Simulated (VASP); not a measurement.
# PtSe2 (P-3m1) in VASP: relaxation of cell and atoms with r2SCAN+D4

Aim: the relaxation of cell and atoms of PtSe2 with r2SCAN+D4.

Program: VASP 6.6.1. These are calculated values, not measurements. Logs are shortened: lines on timing, memory, paths and dates and some standing lists are left out, and cuts for length are marked.

## (1) The cell of the first run

It takes space group P-3m1 (No. 164, trigonal). Conventional cell: a = 3.724 Å, b = 3.724 Å, c = 5.062 Å, α = 90.00°, β = 90.00°, γ = 120.00°. Pt (site symmetry -3m) has 6 Se at 2.49 Å within 3.3 Å. Within 3.4 Å of Se (site symmetry 3m) lie 3 Pt at 2.49 Å and 6 Se at 3.32 Å.

## (2) Relaxation of cell and atoms, r2SCAN+D4

Contents of POSCAR:

```
PtSe2
1.0
    3.7240000000      0.0000000000      0.0000000000
   -1.8620000000      3.2250786000      0.0000000000
    0.0000000000      0.0000000000      5.0620000000
Pt Se
1 2
Direct
    0.0000000000      0.0000000000      0.0000000000
    0.3333333300      0.6666666700      0.2500000000
    0.6666666700      0.3333333300      0.7500000000
```

Contents of INCAR.step1:

```
PREC = Accurate
ENCUT = 550
ISMEAR = -1
SIGMA = 0.1
LREAL = False
LASPH = True
NELM = 120
GGA = PE
ALGO = Normal
EDIFF = 1E-5
LWAVE = True
LCHARG = False
GGA_COMPAT = False
IBRION = 2
ISIF = 3
EDIFFG = -0.005
NELMIN = 4
NSW = 100
```

Contents of INCAR.step2:

```
PREC = Accurate
ENCUT = 550
EDIFF = 1E-7
ISMEAR = -1
SIGMA = 0.1
LREAL = False
LASPH = True
NELM = 120
ALGO = Normal
ISIF = 3
LWAVE = False
LCHARG = False
METAGGA = R2SCAN
LMIXTAU = True
IVDW = 13
VDW_S6 = 1.0
VDW_S8 = 0.6018749
VDW_A1 = 0.51559235
VDW_A2 = 5.77342911
IBRION = 2
NSW = 60
EDIFFG = -0.01
ISTART = 1
GGA_COMPAT = False
NELMIN = 4
```

Contents of KPOINTS:

```
regular mesh
0
Gamma
  10 10 7
```

Potentials or basis: VASP PAW PBE potentials, release 64 (Pt, Se).

On the command line:

```console
cat potpaw_PBE.64/Pt/POTCAR potpaw_PBE.64/Se/POTCAR > POTCAR
cp INCAR.step1 INCAR
mpirun -np 1 vasp_std > vasp.out
cp INCAR.step2 INCAR
mpirun -np 1 vasp_std > vasp.out
```

OUTCAR:

```text
PREC = Accurate
   ENCUT = 550
   EDIFF = 1E-7
   ISMEAR = -1
   LREAL = False
   LASPH = True
   NELM = 120
   ISIF = 3
   METAGGA = R2SCAN
   IVDW = 13
   IBRION = 2
   NSW = 60
   EDIFFG = -0.01
   ISTART = 1
   NELMIN = 4

 ion  position               nearest neighbor table
   1  0.000  0.000  0.000-   2 2.49   3 2.49   2 2.49   3 2.49   3 2.49   2 2.49
   2  0.333  0.667  0.250-   1 2.49   1 2.49   1 2.49
   3  0.667  0.333  0.750-   1 2.49   1 2.49   1 2.49

  LATTYP: Found a hexagonal cell.
 ALAT       =     3.7240000000
 C/A-ratio  =     1.3592910849

  Lattice vectors:

 A1 = (   3.7240000000,   0.0000000000,   0.0000000000)
 A2 = (  -1.8620000000,   3.2250786000,   0.0000000000)
 A3 = (   0.0000000000,   0.0000000000,   5.0620000000)

Analysis of symmetry for initial positions (statically):
=====================================================================
 Subroutine PRICEL returns:
 Original cell was already a primitive cell.

 Routine SETGRP: Setting up the symmetry group for a
 hexagonal supercell.

 Subroutine GETGRP returns: Found 12 space group operations
 (whereof 12 operations were pure point group operations)
 out of a pool of 24 trial point group operations.

The static configuration has the point symmetry D_3d.

Analysis of symmetry for dynamics (positions and initial velocities):
=====================================================================
 Subroutine PRICEL returns:
 Original cell was already a primitive cell.

 Routine SETGRP: Setting up the symmetry group for a
 hexagonal supercell.

 Subroutine GETGRP returns: Found 12 space group operations
 (whereof 12 operations were pure point group operations)
 out of a pool of 24 trial point group operations.

The dynamic configuration has the point symmetry D_3d.

 Subroutine INISYM returns: Found 12 space group operations
 (whereof 12 operations are pure point group operations),
 and found     1 'primitive' translations

----------------------------------------------------------------------------------------

                                     Primitive cell

  volume of cell :      60.7956

  direct lattice vectors                    reciprocal lattice vectors
     3.724000000  0.000000000  0.000000000     0.268528464  0.155034981  0.000000000
    -1.862000000  3.225078600  0.000000000     0.000000000  0.310069962  0.000000000
     0.000000000  0.000000000  5.062000000     0.000000000  0.000000000  0.197550375

  length of vectors
     3.724000000  3.723999997  5.062000000     0.310069962  0.310069962  0.197550375

  position of ions in fractional coordinates (direct lattice)
     0.000000000  0.000000000  0.000000000
     0.333333330  0.666666670  0.250000000
     0.666666670  0.333333330  0.750000000

  ion indices of the primitive-cell ions
   primitive index   ion index
                 1           1
                 2           2
                 3           3

----------------------------------------------------------------------------------------

 KPOINTS: regular mesh

Automatic generation of k-mesh.
 Grid dimensions read from file:
 generate k-points for:   10   10    7

 Generating k-lattice:

  Cartesian coordinates                     Fractional coordinates (reciprocal lattice)
     0.026852846  0.015503498  0.000000000     0.100000000  0.000000000  0.000000000
     0.000000000  0.031006996  0.000000000     0.000000000  0.100000000  0.000000000
     0.000000000  0.000000000  0.028221482     0.000000000  0.000000000  0.142857143

  Length of vectors
     0.031006996  0.031006996  0.028221482

  Shift w.r.t. Gamma in fractional coordinates (k-lattice)
     0.000000000  0.000000000  0.000000000

 Subroutine IBZKPT returns following result:
 ===========================================

 Found     80 irreducible k-points:

 Following reciprocal coordinates:
            Coordinates               Weight
  0.000000  0.000000  0.000000      1.000000
  0.100000  0.000000  0.000000      6.000000
  0.200000  0.000000  0.000000      6.000000
  0.300000  0.000000  0.000000      6.000000
  0.400000  0.000000  0.000000      6.000000
  0.500000 -0.000000  0.000000      3.000000
[... 16 lines left out ...]
  0.000000  0.400000  0.142857      6.000000
  0.500000 -0.000000  0.142857      6.000000
 [... further k-points ...]
   k-points           NKPTS =     80   k-points in BZ     NKDIM =     80   number of bands    NBANDS=     15
   number of dos      NEDOS =    301   number of ions     NIONS =      3
   total plane-waves  NPLWV =  31360
   dimension x,y,z NGX =    28 NGY =   28 NGZ =   40
   dimension x,y,z NGXF=    56 NGYF=   56 NGZF=   80
   ions per type =               1   2
   NGX,Y,Z   is equivalent  to a cutoff of  12.50, 12.50, 13.14 a.u.
   NGXF,Y,Z  is equivalent  to a cutoff of  25.00, 25.00, 26.27 a.u.
 SYSTEM =  unknown system
   PREC   = accura    normal or accurate (medium, high low for compatibility)
   ISTART =      1    job   : 0-new  1-cont  2-samecut
   ICHARG =      0    charge: 1-file 2-atom 10-const
   ISPIN  =      1    spin polarized calculation?
   LNONCOLLINEAR =      F non collinear calculations
   LSORBIT =      F    spin-orbit coupling
   LASPH  =      T    aspherical Exc in radial PAW
   ENCUT  =  550.0 eV  40.42 Ry    6.36 a.u.   7.12  7.12  9.68*2*pi/ulx,y,z
   NELM   =    120;   NELMIN=  4; NELMDL=  0     # of ELM steps
   EDIFF  = 0.1E-06   stopping-criterion for ELM
   LREAL  =      F    real-space projection
   EDIFFG = -.1E-01   stopping-criterion for IOM
   NSW    =     60    number of steps for IOM
   IBRION =      2    ionic relax: 0-MD 1-quasi-New 2-CG
   NFREE  =      1    steps in history (QN), initial steepest desc. (CG)
   ISIF   =      3    stress and relaxation
   ISYM   =      2    0-nonsym 1-usesym 2-fastsym
   POTIM  = 0.5000    time-step for ionic-motion
   TEBEG  =    0.0;   TEEND  =   0.0 temperature during run
   PSTRESS=    0.0 pullay stress
   NELECT =      22.0000    total number of electrons
   NUPDOWN=      -1.0000    fix difference up-down
   EMIN   =  10.00;   EMAX   =-10.00  energy-range for DOS
   EFERMI =   0.00;   METHOD = LEGACY
   ISMEAR =    -1;   SIGMA  =   0.10  broadening in eV -4-tet -1-fermi 0-gaus
   EFERMI_NEDOS =   21; number of points for ismear=-14 and -15
   IALGO  =     38    algorithm
   IMIX   =      4    mixing-type and parameters
     AMIX     =   0.40;   BMIX     =  1.00
     AMIX_MAG =   1.60;   BMIX_MAG =  1.00
  volume/ion in A,a.u.               =      20.27       136.76
  Fermi-wavevector in a.u.,A,eV,Ry     =   1.166608  2.204570 18.517184  1.360975
  Thomas-Fermi vector in A             =   2.303119
   LORBIT       =      0    0 simple, 1 ext, 2 COOP (PROOUT), +10 PAW based schemes
   METAGGA = R2SCAN    functional components
   LHFCALC =     F    Hartree Fock is set to
   AEXX    =    0.0000 exact exchange contribution
   IVDW    =    13    specifies the selected vdW correction
   LEPSILON=     F    determine dielectric tensor
   LRPA    =     F    only Hartree local field effects (RPA)
 conjugate gradient relaxation of ions
 non-spin polarized calculation
  energy-cutoff  :      550.00
  volume of cell :       60.80
 maximum number of plane-waves:      1801
   NGX = 15   NGY = 15   NGZ = 19

--------------------------------------- Ionic step        1  -------------------------------------------

 number of electron      21.9999999 magnetization

 Free energy of the ion-electron system (eV)
  ---------------------------------------------------
  ext. energy  EPLUGINS =         0.00000000
  ---------------------------------------------------
  free energy    TOTEN  =       -81.43213311 eV

  energy without entropy =      -81.41671221  energy(sigma->0) =      -81.42442266

------------------------ aborting loop because EDIFF is reached ----------------------------------------

  DFT-D4 for vdW energy calculation

  Edisp (eV):   -0.52493

  FORCE on cell =-STRESS in cart. coord.  units (eV):
  Direction    XX          YY          ZZ          XY          YZ          ZX
  --------------------------------------------------------------------------------------
  -------------------------------------------------------------------------------------
  Total       1.45251     1.45251     1.36620    -0.00000    -0.00000     0.00000
  in kB      38.27863    38.27863    36.00413    -0.00000    -0.00000     0.00000
  external pressure =       37.52 kB  Pullay stress =        0.00 kB
[... 100 lines left out ...]
  FREE ENERGIE OF THE ION-ELECTRON SYSTEM (eV)
  ---------------------------------------------------
  free  energy   TOTEN  =       -81.9766625180 eV

  energy  without entropy=      -81.9606890367  energy(sigma->0) =      -81.96867578

[... ionic steps 4 to 11 ...]

--------------------------------------- Ionic step       12  -------------------------------------------

 number of electron      21.9999998 magnetization

------------------------ aborting loop because EDIFF is reached ----------------------------------------

  DFT-D4 for vdW energy calculation

  Edisp (eV):   -0.50277
[... 71 lines left out ...]
  energy  without entropy=      -81.9679099101  energy(sigma->0) =      -81.97409477

--------------------------------------- Ionic step       14  -------------------------------------------

 number of electron      21.9999999 magnetization

 Free energy of the ion-electron system (eV)
  ---------------------------------------------------
  ext. energy  EPLUGINS =         0.00000000
  ---------------------------------------------------
  free energy    TOTEN  =       -81.47771525 eV

  energy without entropy =      -81.46498088  energy(sigma->0) =      -81.47134806

 E-fermi :   5.7252     XC(G=0): -10.9928

 val. band max:        5.7084857742   @ k =   0.1000   0.0000   0.0000
 cond. band min:       5.7381922043   @ k =   0.0000   0.3000   0.2857
 fundamental gap:      0.0297064300
 Fermi energy:         5.7251977065

 k-point     1 :       0.0000    0.0000    0.0000
  band No.  band energies     occupation
      1     -10.2610      2.00000
      2      -7.6717      2.00000
      3      -1.4429      2.00000
      4      -0.7484      2.00000
      5      -0.7484      2.00000
      6       1.6370      2.00000
      7       1.6370      2.00000
      8       3.0338      2.00000
      9       4.6346      1.99996
     10       4.6346      1.99996
     11       5.9207      0.24799
     12       7.3563      0.00000
     13       7.3563      0.00000
     14      10.0376      0.00000
     15      10.3177      0.00000
[... 397 lines left out ...]
 k-point    24 :       0.5000   -0.0000    0.1429
  band No.  band energies     occupation
      1      -8.5119      2.00000
      2      -8.3385      2.00000
      3      -1.7065      2.00000
      4      -0.1766      2.00000
      5       0.2531      2.00000
      6       1.2005      2.00000
      7       2.0948      2.00000
      8       2.1364      2.00000
      9       2.3441      2.00000
     10       2.4133      2.00000
     11       2.9482      2.00000
     12       6.8231      0.00003
     13       7.7863      0.00000
     14      10.3321      0.00000
     15      11.6105      0.00000

 [... further k-points ...]

------------------------ aborting loop because EDIFF is reached ----------------------------------------

  DFT-D4 for vdW energy calculation

  Edisp (eV):   -0.50270

  FORCE on cell =-STRESS in cart. coord.  units (eV):
  Direction    XX          YY          ZZ          XY          YZ          ZX
  --------------------------------------------------------------------------------------
  -------------------------------------------------------------------------------------
  Total      -0.00869    -0.00869     0.02140     0.00000     0.00000     0.00000
  in kB      -0.21864    -0.21864     0.53852     0.00000     0.00000     0.00000
  external pressure =        0.03 kB  Pullay stress =        0.00 kB
[... 18 lines left out ...]
  FREE ENERGIE OF THE ION-ELECTRON SYSTEM (eV)
  ---------------------------------------------------
  free  energy   TOTEN  =       -81.9804188729 eV

  energy  without entropy=      -81.9676845042  energy(sigma->0) =      -81.97405169

 reached required accuracy - stopping structural energy minimisation
```

It took 83 min on 1 thread of Oxide Virtual Turin-like, shared host; peak memory 0.22 GiB.

What came out:

| Item | Value |
| --- | --- |
| Free energy | -81.9804 eV |
| Relaxed volume | 21.22 Å³/atom |
| Relaxed cell | a = 3.736 Å, b = 3.736 Å, c = 5.268 Å, α = 90.00°, β = 90.00°, γ = 120.00° |
| Space group after relaxing (to 0.1 Å) | P-3m1 (No. 164) |
| Energy gained by relaxing | 7.8 meV/atom |
| Ionic steps | 14 |
| Pressure after relaxing | 0.0 GPa |
| Largest force after relaxing | 0.008 eV/Å |
| Band gap on the k mesh | zero (bands 11 and 12 overlap by 0.18 eV) |
| Dispersion energy per atom | -0.168 eV |

Forces in eV/Å, atoms in the order of the input:
```
Pt   0.000  0.000  0.000
Se   0.000  0.000  0.008
Se   0.000  0.000 -0.008
```

The path:
```csv
step,energy change (eV),largest force (eV/Å),pressure (GPa),volume (Å³)
1,0.0000,0.3889,3.75,60.80
2,0.0389,0.5858,-5.59,65.07
3,-0.0196,0.0023,-0.04,62.31
4,-0.0196,0.0095,0.03,62.28
5,-0.0204,0.0136,0.06,62.31
6,-0.0211,0.0611,0.11,62.39
7,-0.0216,0.0594,0.03,62.57
8,-0.0226,0.0544,-0.21,63.11
9,-0.0226,0.0460,-0.64,64.18
10,-0.0230,0.0484,-0.43,63.65
11,-0.0232,0.0297,-0.28,63.66
12,-0.0233,0.0057,-0.10,63.67
13,-0.0232,0.0430,0.27,63.69
14,-0.0234,0.0076,0.00,63.67
```

Final structure:
```xyz
3
Lattice="3.7360 0.0000 0.0000 -1.8680 3.2354 0.0000 0.0000 0.0000 5.2677" Properties=species:S:1:pos:R:3 pbc="T T T"
Pt    0.0000    0.0000    0.0000
Se    0.0000    2.1570    1.2952
Se    1.8680    1.0785    3.9725
```

Levels at points of the mesh, in eV from the Fermi level:
```
           k point  band 7  band 8  band 9  band 10  band 11  band 12  band 13  band 14  band 15
(0.00, 0.00, 0.00)   -4.09   -2.69   -1.09    -1.09     0.20     1.63     1.63     4.31     4.59
(0.50, 0.00, 0.00)   -3.61   -3.59   -3.48    -3.41    -3.02     0.85     2.29     4.94     6.23
```

Caveat: the PAW data sets were made with another functional, which shifts forces and pressure a little; spin-orbit coupling is left out, which moves the levels of the heavy elements. Zero-point motion and thermal expansion aren't in these numbers.

The gap in the log of VASP goes by the Fermi energy; the results here count the filled bands.